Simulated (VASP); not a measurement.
Write the native input for VASP 6.6.1 that does the following.

```yaml
Task: single point
Functional: PBE
Potentials_or_basis: VASP PAW PBE potentials, release 64 (Co, Pt, O)
Cutoff: 520 eV
k_mesh: 18 × 18 × 18
Occupations: gaussian, width 0.1 eV
Spin: no spin polarisation
Hubbard_terms: Co d U = 3.32 eV
Dipole_correction: no
Further_INCAR_settings: ALGO = Normal; EDIFF = 1e-06; NBANDS = 24
```

The structure of CoPtO2 lies in POSCAR:

```
CoPtO2
1.0
    1.4866975515      0.8583452315      6.0625433095
   -1.4866975515      0.8583452315      6.0625433095
    0.0000000000     -1.7166904631      6.0625433095
Co Pt O
1 1 2
Direct
    0.5000000000      0.5000000000      0.5000000000
    0.0000000000      0.0000000000      0.0000000000
    0.8873043004      0.8873043004      0.8873043004
    0.1126956996      0.1126956996      0.1126956996
```

The input as run:

INCAR

```
ALGO = Normal
EDIFF = 1E-6
ENCUT = 520
GGA = PE
ISIF = 2
ISMEAR = 0
LASPH = T
LCHARG = T
LDAU = T
LDAUJ = 0 0 0
LDAUL = 2 -1 -1
LDAUPRINT = 1
LDAUTYPE = 2
LDAUU = 3.32 0 0
LELF = T
LMAXMIX = 4
LREAL = F
LVHAR = T
LWAVE = F
NBANDS = 24
NELM = 150
PREC = Accurate
SIGMA = 0.1
```

KPOINTS

```
k-points
0
Gamma
  18 18 18
```

Potentials or basis: VASP PAW PBE potentials, release 64 (Co, Pt, O).

Launch:

```bash
$ cat potpaw_PBE.64/Co/POTCAR potpaw_PBE.64/Pt/POTCAR potpaw_PBE.64/O/POTCAR > POTCAR
$ mpirun -np 1 vasp_std > vasp.out
```

Results of the run:

| Property | Result |
| --- | --- |
| Pressure | -17.4 GPa |
| Largest force | 0.041 eV/Å |
| Band gap on the k mesh | zero (an odd number of electrons rules out a gap without spin polarisation) |

Caveat: the cell stands under tension; spin-orbit coupling is left out, which moves the levels of the heavy elements; an odd number of electrons without spin polarisation forces a metal; a magnetic or distorted state may lie lower; the run has no spin polarisation; U without spin polarisation on a metal has little footing.

Run time: 51 min on 1 thread of Oxide Virtual Turin-like Processor (shared host), peak memory 0.82 GiB.
